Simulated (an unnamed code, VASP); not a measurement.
## Two plane-wave programs on Si

The input INCAR:

```
ALGO = Normal ; EDIFF = 1E-7
ENCUT = 520 ; GGA = PE
ISIF = 2 ; ISMEAR = 0
LASPH = T ; LCHARG = T
LELF = T ; LREAL = F
LVHAR = T ; LWAVE = F
NBANDS = 26 ; NELM = 60
PREC = Accurate ; SIGMA = 0.1
```

File KPOINTS:

```
k-points
0
Gamma
  6 6 2
```

POSCAR

```
Si
1.0
    3.6983502100      0.0000000000      0.0000000000
    0.0000000000      3.6983502100      0.0000000000
    0.0000000000      0.0000000000      8.1009713800
Si
8
Direct
    0.0835224600      0.7550276700      0.1914423300
    0.9164775400      0.2449723300      0.6914423300
    0.2449723300      0.0835224600      0.9414423300
    0.7550276700      0.9164775400      0.4414423300
    0.5792597100      0.5830053900      0.8742315100
    0.4207402900      0.4169946100      0.3742315100
    0.4169946100      0.5792597100      0.6242315100
    0.5830053900      0.4207402900      0.1242315100
```

Input for the unnamed code:

```yaml
crystal:
  lattice:
    - [3.69835021, 0.0, 0.0]
    - [0.0, 3.69835021, 0.0]
    - [0.0, 0.0, 8.10097138]
  atoms:
    - { symbol: Si, position: [0.08352246, 0.75502767, 0.19144233] }
    - { symbol: Si, position: [0.91647754, 0.24497233, 0.69144233] }
    - { symbol: Si, position: [0.24497233, 0.08352246, 0.94144233] }
    - { symbol: Si, position: [0.75502767, 0.91647754, 0.44144233] }
    - { symbol: Si, position: [0.57925971, 0.58300539, 0.87423151] }
    - { symbol: Si, position: [0.42074029, 0.41699461, 0.37423151] }
    - { symbol: Si, position: [0.41699461, 0.57925971, 0.62423151] }
    - { symbol: Si, position: [0.58300539, 0.42074029, 0.12423151] }
basis:
  ecutwfc: 420
kpoints:
  mp_grid: { grid: [6, 6, 2] }
hamiltonian:
  xc: pbe
scf:
  occupations: { method: gaussian, width: 0.1 }
  lower_state_search: "off"
output:
  forces: true
  stress: true
  eigenvalues: true
```

Alike in both runs: task single point; functional PBE; k mesh 6 × 6 × 2; occupations gaussian, width 0.1 eV; no spin polarisation.

|  | VASP | unnamed code |
| --- | --- | --- |
| version | VASP 6.6.1 | unnamed code |
| potentials or method | VASP PAW PBE potentials, release 64 (Si) | scalar-relativistic, plane waves, PAW |
| plane-wave cutoff (eV) | 520 | 420 |
| valence electrons in the cell | 32 | 32 |

```tsv
	VASP	unnamed code	unnamed code less VASP
gap on the k mesh at the Fermi level (eV)	none	none	-
rms of the force components (eV/Å)	1.425	1.433	+0.0081
```

Atom by atom the forces differ by 0.008 eV/Å (rms over components). A gap of «none» marks a metal or a gap that the smearing closes. The functional is the same, so the differences come from potentials, cutoffs and numerics.

The k mesh is coarse, so the values compare programs but aren't converged.

Time and hardware:

|  | unnamed code | VASP |
| --- | --- | --- |
| wall time | 5.8 s | not given |
| run on | 1 thread | 1 core |
| processor | Arm Neoverse V1 | Intel Xeon Platinum 8488C (Sapphire Rapids) |
| launch command | `dft run input.yaml --threads 1 --pin off --max-ram 2560MiB --backend cpu --events-out ev --progress --plain --runs-dir out` | `mpirun -np 1 vasp_std > vasp.out` |

Each time is that of a single run on a shared host, so it is rough. A time includes anything else that the run computed. The unnamed code was a development build.
